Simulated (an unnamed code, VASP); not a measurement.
**Two plane-wave programs on TiZn3**

```
CELL_PARAMETERS angstrom
3.95824 0.00000 0.00000
0.00000 3.95824 0.00000
0.00000 0.00000 3.95824
ATOMIC_POSITIONS crystal
Ti 0.00000 0.00000 0.00000
Zn 0.00000 0.50000 0.50000
Zn 0.50000 0.00000 0.50000
Zn 0.50000 0.50000 0.00000
```

Change from the starting cell: volume scaled by 1.02, PAW files.

Alike in both runs: task electric field gradients; functional LDA; k mesh 9 × 9 × 9; occupations fermi-dirac, width 0.05 eV; no spin polarisation.

|  | VASP | unnamed code |
| --- | --- | --- |
| version | VASP 6.6.1 | unnamed code |
| potentials or method | VASP PAW LDA potentials, release 64 (Ti_sv, Zn) | PAW with the unnamed code's default frozen-core files, scalar-relativistic |
| plane-wave cutoff (eV) | 520 | 420 |
| valence electrons in the cell | 48 | 48 |

```csv
,VASP,unnamed code,unnamed code less VASP
pressure (GPa),-10.9,-11.4,-0.46
size of Vzz on the site where it differs most (V/Å²),39.3,39.8,+0.45
```

LDA's correlation is that of Perdew and Zunger in VASP and of Perdew and Wang (1992) in the unnamed code.

Time and hardware:

|  | VASP | unnamed code |
| --- | --- | --- |
| wall time | not given | 3 s |
| run on | 1 core | 1 thread |
| processor | Intel Xeon 6975P-C (Granite Rapids) | Intel Xeon 6975P-C (Granite Rapids) |
| launch command | `mpirun -np 1 vasp_std > vasp.out` | `dft run input.yaml --threads 1 --pin off --max-ram 4096MiB --backend cpu --events-out ev --progress --plain --runs-dir out` |

Each run was timed once on a host shared with other jobs, which can slow it. A run may also have computed things that aren't shown. The unnamed code was a development build.
